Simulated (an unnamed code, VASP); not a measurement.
One calculation of As2O, two programs

```
As O
1.0
    -1.95624    1.95663    3.75991
     1.95624   -1.95663    3.75991
     1.95624    1.95663   -3.75991
As O
2 1
Cartesian
  0.0000 0.0000 1.7990
  0.0000 0.0000 5.7209
  0.0000 0.0000 0.0000
```

Alike in both runs: functional PBE; k mesh 16 × 16 × 16; occupations gaussian, width 0.1 eV; no spin polarisation.

The unnamed code relaxed the structure, and its values are those at the end. VASP's run is a single point on that final structure, the one shown.

|  | VASP | unnamed code |
| --- | --- | --- |
| version | VASP 6.6.1 | unnamed code |
| potentials or method | VASP PAW PBE potentials, release 64 (As, O) | scalar-relativistic, plane waves, PAW |
| plane-wave cutoff (eV) | 520 | 420 |
| valence electrons in the cell | 16 | 36 |

|  | VASP | unnamed code | unnamed code less VASP |
| --- | --- | --- | --- |
| gap on the k mesh at the Fermi level (eV) | none | none | - |
| pressure (GPa) | 0.5 | 0.0 | -0.51 |
| rms of the force components (eV/Å) | 0.072 | 0.000 | -0.0722 |

A gap of «none» marks a metal or a gap that the smearing closes. The functional is the same, so the differences come from potentials, cutoffs and numerics. VASP's potentials hold 16 valence electrons a cell and the unnamed code's 36, so a difference there can come from the potentials and not from the codes.

How long it took:

- unnamed code: 5.2 min of wall time on 1 thread of an Arm Neoverse V2, started by `dft run input.yaml --threads 1 --pin off --max-ram 2560MiB --backend cpu --events-out ev --progress --plain --runs-dir out`.

Each run was timed once on a shared host, so it is rough. The unnamed code's time covers its whole relaxation, of 8 steps. The unnamed code was a development build.
